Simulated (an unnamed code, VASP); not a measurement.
## InP: VASP beside the unnamed code

File INCAR:

```
SYSTEM = InP
PREC = Accurate ; ENCUT = 520
EDIFF = 1E-6 ; ISMEAR = 0
SIGMA = 0.02 ; LREAL = Auto
LASPH = .True. ; NELM = 100
ALGO = Normal ; ISIF = 2
LWAVE = .False. ; LCHARG = .False.
GGA = PE ; NBANDS = 86
```

Contents of KPOINTS:

```
Automatic mesh
0
Gamma
  4 4 4
  0 0 0
```

POSCAR

```
InP
1.0
    0.0000000000      5.9597880289     -5.9597880289
    5.9597880289      5.9597880289      0.0000000000
    5.9597880289      0.0000000000     -5.9597880289
In P
8 8
Direct
    0.5000000000      0.5000000000      0.0000000000
    0.5000000000      0.0000000000      0.0000000000
    1.0000000000      0.5000000000      0.0000000000
    1.0000000000      0.0000000000      0.0000000000
    0.5000000000      0.5000000000      0.5000000000
    0.5000000000      0.0000000000      0.5000000000
    1.0000000000      0.5000000000      0.5000000000
    1.0000000000      0.0000000000      0.5000000000
    0.3750000000      0.3750000000      0.3750000000
    0.3750000000      0.8750000000      0.3750000000
    0.8750000000      0.3750000000      0.3750000000
    0.8750000000      0.8750000000      0.3750000000
    0.3750000000      0.3750000000      0.8750000000
    0.3750000000      0.8750000000      0.8750000000
    0.8750000000      0.3750000000      0.8750000000
    0.8750000000      0.8750000000      0.8750000000
```

Input for the unnamed code:

```yaml
crystal:
  lattice:
    - [0.0, 5.9597880294, -5.9597880294]
    - [5.9597880294, 5.9597880294, 0.0]
    - [5.9597880294, 0.0, -5.9597880294]
  atoms:
    - { symbol: In, position: [0.5, 0.5, 0.0] }
    - { symbol: In, position: [0.5, 0.0, 0.0] }
    - { symbol: In, position: [1.0, 0.5, 0.0] }
    - { symbol: In, position: [1.0, 0.0, 0.0] }
    - { symbol: In, position: [0.5, 0.5, 0.5] }
    - { symbol: In, position: [0.5, 0.0, 0.5] }
    - { symbol: In, position: [1.0, 0.5, 0.5] }
    - { symbol: In, position: [1.0, 0.0, 0.5] }
    - { symbol: P, position: [0.375, 0.375, 0.375] }
    - { symbol: P, position: [0.375, 0.875, 0.375] }
    - { symbol: P, position: [0.875, 0.375, 0.375] }
    - { symbol: P, position: [0.875, 0.875, 0.375] }
    - { symbol: P, position: [0.375, 0.375, 0.875] }
    - { symbol: P, position: [0.375, 0.875, 0.875] }
    - { symbol: P, position: [0.875, 0.375, 0.875] }
    - { symbol: P, position: [0.875, 0.875, 0.875] }
basis:
  ecutwfc: 420
  xc_grid: 2
kpoints:
  mp_grid: { grid: [4, 4, 4], shift: [0.0, 0.0, 0.0] }
hamiltonian:
  xc: pbe
scf:
  occupations: { method: gaussian, width: 0.02 }
output:
  forces: true
  stress: true
  eigenvalues: true
```

Alike in both runs: task single point; functional PBE; k mesh 4 × 4 × 4; occupations gaussian, width 0.02 eV; no spin polarisation.

|  | VASP | unnamed code |
| --- | --- | --- |
| version | VASP 6.6.1 | unnamed code |
| potentials or method | VASP PAW PBE potentials, release 64 (In_d, P) | scalar-relativistic, plane waves, PAW |
| plane-wave cutoff (eV) | 520 | 420 |
| valence electrons in the cell | 144 | 144 |

|  | VASP | unnamed code | unnamed code less VASP |
| --- | --- | --- | --- |
| gap on the k mesh at the Fermi level (eV) | 0.44 | 0.44 | +0.003 |
| least direct gap on the mesh (eV) | 0.44 | 0.44 | +0.003 |
| pressure (GPa) | 0.0 | 0.0 | +0.01 |

Run times:

- unnamed code: 12 s of wall time on 4 threads of an Arm Neoverse N1, started by `dft run input.yaml --threads 4 --pin off --max-ram 8192MiB --backend cpu --events-out ev --progress --plain --runs-dir out`.

Each time is that of a single run on a shared host, so it is rough. A run may also have computed things that aren't shown. The unnamed code was a development build.
